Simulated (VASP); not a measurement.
# LaTe (Fm-3m) in VASP: a series of runs

The runs below take LaTe through electric field gradients, with LDA.

Program: VASP 6.6.1. These are calculated values, not measurements. Logs are shortened: lines on timing, memory, paths and dates and some standing lists are left out, and cuts for length are marked.

**1. The cell of the first run**

It takes space group Fm-3m (No. 225, cubic). The conventional cell has a = 6.465 Å, b = 6.465 Å, c = 6.465 Å, α = 90.00°, β = 90.00°, γ = 90.00°. La (site symmetry m-3m) has 6 Te at 3.23 Å within 4.3 Å. Te (site symmetry m-3m) has 6 La at 3.23 Å within 4.3 Å.

**2. Electric field gradients, LDA (33.77 Å³/atom)**

Input file INCAR:

```
ALGO = Normal
EDIFF = 1E-8
ENCUT = 520
GGA = CA
ISIF = 2
ISMEAR = -1
LASPH = T
LCHARG = F
LEFG = T
LREAL = F
LWAVE = F
NBANDS = 16
NELM = 80
PREC = Accurate
SIGMA = 0.08
```

Input file KPOINTS:

```
k-points
0
Gamma
  10 10 10
```

Input file POSCAR:

```
LaTe
1.0
    0.0000000000      3.2322655204      3.2322655204
    3.2322655204      0.0000000000      3.2322655204
    3.2322655204      3.2322655204      0.0000000000
La Te
1 1
Direct
    0.0000000000      0.0000000000      0.0000000000
    0.5000000000      0.5000000000      0.5000000000
```

Potentials or basis: VASP PAW LDA potentials, release 64 (La, Te).

On the command line:

```
cat potpaw_LDA.64/La/POTCAR potpaw_LDA.64/Te/POTCAR > POTCAR
mpirun -np 1 vasp_std > vasp.out
```

OUTCAR:

```text
EDIFF = 1E-8
   ENCUT = 520
   GGA = CA
   ISIF = 2
   ISMEAR = -1
   LASPH = T
   LREAL = F
   NELM = 80
   PREC = Accurate

 ion  position               nearest neighbor table
   1  0.000  0.000  0.000-   2 3.23   2 3.23   2 3.23   2 3.23   2 3.23   2 3.23
   2  0.500  0.500  0.500-   1 3.23   1 3.23   1 3.23   1 3.23   1 3.23   1 3.23

  LATTYP: Found a face centered cubic cell.
 ALAT       =     6.4645310408

  Lattice vectors:

 A1 = (   0.0000000000,   3.2322655204,   3.2322655204)
 A2 = (   3.2322655204,   0.0000000000,   3.2322655204)
 A3 = (   3.2322655204,   3.2322655204,   0.0000000000)

Analysis of symmetry for initial positions (statically):
=====================================================================
 Subroutine PRICEL returns:
 Original cell was already a primitive cell.

 Routine SETGRP: Setting up the symmetry group for a
 face centered cubic supercell.

 Subroutine GETGRP returns: Found 48 space group operations
 (whereof 48 operations were pure point group operations)
 out of a pool of 48 trial point group operations.

The static configuration has the point symmetry O_h .

Analysis of symmetry for dynamics (positions and initial velocities):
=====================================================================
 Subroutine PRICEL returns:
 Original cell was already a primitive cell.

 Routine SETGRP: Setting up the symmetry group for a
 face centered cubic supercell.

 Subroutine GETGRP returns: Found 48 space group operations
 (whereof 48 operations were pure point group operations)
 out of a pool of 48 trial point group operations.

The dynamic configuration has the point symmetry O_h .

 Subroutine INISYM returns: Found 48 space group operations
 (whereof 48 operations are pure point group operations),
 and found     1 'primitive' translations

----------------------------------------------------------------------------------------

                                     Primitive cell

  volume of cell :      67.5384

  direct lattice vectors                    reciprocal lattice vectors
     0.000000000  3.232265520  3.232265520    -0.154690262  0.154690262  0.154690262
     3.232265520  0.000000000  3.232265520     0.154690262 -0.154690262  0.154690262
     3.232265520  3.232265520  0.000000000     0.154690262  0.154690262 -0.154690262

  length of vectors
     4.571113736  4.571113736  4.571113736     0.267931393  0.267931393  0.267931393

  position of ions in fractional coordinates (direct lattice)
     0.000000000  0.000000000  0.000000000
     0.500000000  0.500000000  0.500000000

  ion indices of the primitive-cell ions
   primitive index   ion index
                 1           1
                 2           2

----------------------------------------------------------------------------------------

 KPOINTS: k-points

Automatic generation of k-mesh.
 Grid dimensions read from file:
 generate k-points for:   10   10   10

 Generating k-lattice:

  Cartesian coordinates                     Fractional coordinates (reciprocal lattice)
    -0.015469026  0.015469026  0.015469026     0.100000000  0.000000000  0.000000000
     0.015469026 -0.015469026  0.015469026     0.000000000  0.100000000  0.000000000
     0.015469026  0.015469026 -0.015469026     0.000000000  0.000000000  0.100000000

  Length of vectors
     0.026793139  0.026793139  0.026793139

  Shift w.r.t. Gamma in fractional coordinates (k-lattice)
     0.000000000  0.000000000  0.000000000

 Subroutine IBZKPT returns following result:
 ===========================================

 Found     47 irreducible k-points:

 Following reciprocal coordinates:
            Coordinates               Weight
  0.000000  0.000000  0.000000      1.000000
  0.100000  0.000000  0.000000      8.000000
  0.200000  0.000000  0.000000      8.000000
  0.300000  0.000000  0.000000      8.000000
  0.400000  0.000000  0.000000      8.000000
  0.500000  0.000000  0.000000      4.000000
[... 16 lines left out ...]
  0.300000  0.300000  0.000000      6.000000
  0.400000  0.300000  0.000000     24.000000
 [... further k-points ...]
   k-points           NKPTS =     47   k-points in BZ     NKDIM =     47   number of bands    NBANDS=     16
   number of dos      NEDOS =    301   number of ions     NIONS =      2
   total plane-waves  NPLWV =  46656
   dimension x,y,z NGX =    36 NGY =   36 NGZ =   36
   dimension x,y,z NGXF=    72 NGYF=   72 NGZF=   72
   ions per type =               1   1
   NGX,Y,Z   is equivalent  to a cutoff of  13.09, 13.09, 13.09 a.u.
   NGXF,Y,Z  is equivalent  to a cutoff of  26.19, 26.19, 26.19 a.u.
 SYSTEM =  unknown system
   PREC   = accura    normal or accurate (medium, high low for compatibility)
   ISTART =      0    job   : 0-new  1-cont  2-samecut
   ICHARG =      2    charge: 1-file 2-atom 10-const
   ISPIN  =      1    spin polarized calculation?
   LNONCOLLINEAR =      F non collinear calculations
   LSORBIT =      F    spin-orbit coupling
   LASPH  =      T    aspherical Exc in radial PAW
   ENCUT  =  520.0 eV  38.22 Ry    6.18 a.u.   8.50  8.50  8.50*2*pi/ulx,y,z
   NELM   =     80;   NELMIN=  2; NELMDL= -5     # of ELM steps
   EDIFF  = 0.1E-07   stopping-criterion for ELM
   LREAL  =      F    real-space projection
   EDIFFG = 0.1E-06   stopping-criterion for IOM
   NSW    =      0    number of steps for IOM
   IBRION =     -1    ionic relax: 0-MD 1-quasi-New 2-CG
   NFREE  =      0    steps in history (QN), initial steepest desc. (CG)
   ISIF   =      2    stress and relaxation
   ISYM   =      2    0-nonsym 1-usesym 2-fastsym
   POTIM  = 0.5000    time-step for ionic-motion
   TEBEG  =    0.0;   TEEND  =   0.0 temperature during run
   PSTRESS=    0.0 pullay stress
   NELECT =      17.0000    total number of electrons
   NUPDOWN=      -1.0000    fix difference up-down
   EMIN   =  10.00;   EMAX   =-10.00  energy-range for DOS
   EFERMI =   0.00;   METHOD = LEGACY
   ISMEAR =    -1;   SIGMA  =   0.08  broadening in eV -4-tet -1-fermi 0-gaus
   EFERMI_NEDOS =   21; number of points for ismear=-14 and -15
   IALGO  =     38    algorithm
   IMIX   =      4    mixing-type and parameters
     AMIX     =   0.40;   BMIX     =  1.00
     AMIX_MAG =   1.60;   BMIX_MAG =  1.00
  volume/ion in A,a.u.               =      33.77       227.89
  Fermi-wavevector in a.u.,A,eV,Ry     =   1.033651  1.953318 14.536945  1.068435
  Thomas-Fermi vector in A             =   2.167909
   LORBIT       =      0    0 simple, 1 ext, 2 COOP (PROOUT), +10 PAW based schemes
   GGA     = CA    functional components
   LHFCALC =     F    Hartree Fock is set to
   AEXX    =    0.0000 exact exchange contribution
   IVDW    =     0    specifies the selected vdW correction
   LEPSILON=     F    determine dielectric tensor
   LRPA    =     F    only Hartree local field effects (RPA)
 non-spin polarized calculation
  energy-cutoff  :      520.00
  volume of cell :       67.54
 maximum number of plane-waves:      1849
 NGX is ok and might be reduce to    36

 number of electron      16.9999999 magnetization

 Free energy of the ion-electron system (eV)
  ---------------------------------------------------
  ext. energy  EPLUGINS =         0.00000000
  ---------------------------------------------------
  free energy    TOTEN  =       -12.60038912 eV

  energy without entropy =      -12.56721325  energy(sigma->0) =      -12.58380119

 E-fermi :   8.0390     XC(G=0):  -9.7002

 val. band max:        8.0312284384   @ k =   0.0000   0.0000   0.0000
 cond. band min:       8.0430432926   @ k =  -0.1000   0.1000   0.0000
 fundamental gap:      0.0118148542
 Fermi energy:         8.0390240421

 k-point     1 :       0.0000    0.0000    0.0000
  band No.  band energies     occupation
      1     -25.2884      2.00000
      2      -8.9902      2.00000
      3      -8.9902      2.00000
      4      -8.9902      2.00000
      5      -4.2555      2.00000
      6       5.7480      2.00000
[... 8 lines left out ...]
     15       9.3864      0.00000
     16       9.3864      0.00000

 k-point     2 :       0.1000    0.0000    0.0000
  band No.  band energies     occupation
      1     -25.2864      2.00000
      2      -9.0405      2.00000
      3      -8.9916      2.00000
      4      -8.9916      2.00000
      5      -4.1563      2.00000
      6       5.3027      2.00000
[... 8 lines left out ...]
     15       9.3877      0.00000
     16       9.4050      0.00000

 k-point     3 :       0.2000    0.0000    0.0000
  band No.  band energies     occupation
      1     -25.2810      2.00000
      2      -9.1652      2.00000
      3      -8.9950      2.00000
      4      -8.9950      2.00000
      5      -3.8966      2.00000
      6       4.4403      2.00000
[... 8 lines left out ...]
     15       9.3908      0.00000
     16       9.4725      0.00000

 k-point     4 :       0.3000    0.0000    0.0000
  band No.  band energies     occupation
      1     -25.2744      2.00000
      2      -9.3079      2.00000
      3      -8.9993      2.00000
      4      -8.9993      2.00000
      5      -3.5708      2.00000
      6       3.6256      2.00000
[... 8 lines left out ...]
     15       9.3947      0.00000
     16       9.6424      0.00000

 k-point     5 :       0.4000    0.0000    0.0000
  band No.  band energies     occupation
      1     -25.2690      2.00000
      2      -9.4157      2.00000
      3      -9.0027      2.00000
      4      -9.0027      2.00000
      5      -3.2978      2.00000
      6       3.0570      2.00000
[... 8 lines left out ...]
     15       9.3979      0.00000
     16       9.9717      0.00000

 k-point     6 :       0.5000    0.0000    0.0000
  band No.  band energies     occupation
      1     -25.2669      2.00000
      2      -9.4553      2.00000
      3      -9.0040      2.00000
      4      -9.0040      2.00000
      5      -3.1899      2.00000
      6       2.8516      2.00000
[... 8 lines left out ...]
     15       9.3991      0.00000
     16      10.1809      0.00000
[... 267 lines left out ...]
 k-point    21 :      -0.3000    0.2000    0.0000
  band No.  band energies     occupation
      1     -25.2669      2.00000
      2      -9.3365      2.00000
      3      -9.1002      2.00000
      4      -9.0049      2.00000
      5      -3.4325      2.00000
      6       3.3161      2.00000
[... 8 lines left out ...]
     15       9.3653      0.00000
     16       9.8344      0.00000

 k-point    22 :      -0.2000    0.2000    0.0000
  band No.  band energies     occupation
      1     -25.2720      2.00000
      2      -9.2784      2.00000
      3      -9.0747      2.00000
      4      -8.9913      2.00000
      5      -3.5733      2.00000
      6       3.5603      2.00000
[... 8 lines left out ...]
     15       9.3725      0.00000
     16       9.6112      0.00000

 k-point    23 :       0.3000    0.3000    0.0000
  band No.  band energies     occupation
      1     -25.2696      2.00000
      2      -9.2225      2.00000
      3      -9.0638      2.00000
      4      -9.0638      2.00000
      5      -3.7835      2.00000
      6       3.7492      2.00000
[... 8 lines left out ...]
     15       9.5115      0.00000
     16       9.5487      0.00000

 k-point    24 :       0.4000    0.3000    0.0000
  band No.  band energies     occupation
      1     -25.2653      2.00000
      2      -9.2611      2.00000
      3      -9.0846      2.00000
      4      -9.0741      2.00000
      5      -3.7549      2.00000
      6       3.8572      2.00000
[... 8 lines left out ...]
     15       9.4311      0.00000
     16       9.5781      0.00000

 [... further k-points ...]

------------------------ aborting loop because EDIFF is reached ----------------------------------------

  FORCE on cell =-STRESS in cart. coord.  units (eV):
  Direction    XX          YY          ZZ          XY          YZ          ZX
  --------------------------------------------------------------------------------------
  -------------------------------------------------------------------------------------
  Total       -1.3399655     -1.3399655     -1.3399655      0.0000000     -0.0000000      0.0000000
  in kB      -31.7872625    -31.7872625    -31.7872625      0.0000000     -0.0000000      0.0000000
  external PRESSURE =     -31.7872625 kB  Pullay stress =       0.0000000 kB

 VOLUME and BASIS-vectors are now :
 -----------------------------------------------------------------------------
  energy-cutoff  :      520.00
  volume of cell :       67.54
      direct lattice vectors                 reciprocal lattice vectors
     0.000000000  3.232265520  3.232265520    -0.154690262  0.154690262  0.154690262
     3.232265520  0.000000000  3.232265520     0.154690262 -0.154690262  0.154690262
     3.232265520  3.232265520  0.000000000     0.154690262  0.154690262 -0.154690262

 POSITION                                       TOTAL-FORCE (eV/Angst)
 -----------------------------------------------------------------------------------
      0.00000      0.00000      0.00000         0.000000      0.000000      0.000000
      3.23227      3.23227      3.23227        -0.000000     -0.000000     -0.000000
 -----------------------------------------------------------------------------------
    total drift:                                0.000000      0.000000      0.000000

  FREE ENERGIE OF THE ION-ELECTRON SYSTEM (eV)
  ---------------------------------------------------
  free  energy   TOTEN  =       -12.6003891246 eV

  energy  without entropy=      -12.5672132503  energy(sigma->0) =      -12.58380119

 Electric field gradients (V/A^2)
---------------------------------------------------------------------
 ion       V_xx      V_yy      V_zz      V_xy      V_xz      V_yz
---------------------------------------------------------------------
   1       0.000     0.000    -0.000     0.000     0.000     0.000
   2       0.000    -0.000     0.000    -0.000    -0.000    -0.000
---------------------------------------------------------------------

 Electric field gradients after diagonalization (V/A^2)
 (convention: |V_zz| > |V_xx| > |V_yy|)
----------------------------------------------------------------------
 ion       V_xx      V_yy      V_zz     asymmetry (V_yy - V_xx)/ V_zz
----------------------------------------------------------------------
   1      -0.000    -0.000     0.000       0.000
   2       0.000     0.000    -0.000       0.000
----------------------------------------------------------------------

           NMR quadrupolar parameters

 Cq : quadrupolar parameter    Cq=e*Q*V_zz/h
 eta: asymmetry parameters     (V_yy - V_xx)/ V_zz
 Q  : nuclear electric quadrupole moment in mb (millibarn)
----------------------------------------------------------------------
 ion       Cq(MHz)       eta       Q (mb)
----------------------------------------------------------------------
   1       0.000       0.000       1.000
   2      -0.000       0.000       1.000
----------------------------------------------------------------------
```

Wall time 35 s (1 thread of Intel Xeon 8481C, shared host); peak memory 0.22 GiB.

Results:

```
Free energy                             : -12.6004 eV
Pressure                                : -3.2 GPa
Band gap on the k mesh                  : zero (an odd number of electrons rules out a gap without spin polarisation)
Largest electric field gradient by atom : under 0.05 V/Å² on every atom
```

Levels at points of the mesh, in eV from the Fermi level:
| k point | band 6 | band 7 | band 8 | band 9 | band 10 | band 11 |
| --- | --- | --- | --- | --- | --- | --- |
| (0.00, 0.00, 0.00) | -2.29 | -2.29 | -2.29 | -0.01 | -0.01 | -0.01 |
| (0.50, 0.00, 0.00) | -5.19 | -3.85 | -3.85 | 0.72 | 1.03 | 1.03 |
| (0.50, 0.50, 0.00) | -3.62 | -2.70 | -2.70 | -1.57 | 1.12 | 1.12 |

Caveat: the cell stands under tension; spin-orbit coupling is left out, which moves the levels of the heavy elements; an odd number of electrons without spin polarisation forces a metal; a magnetic or distorted state may lie lower.

[end of part 1 of 2]

The gap in the log of VASP goes by the Fermi energy; the results here count the filled bands.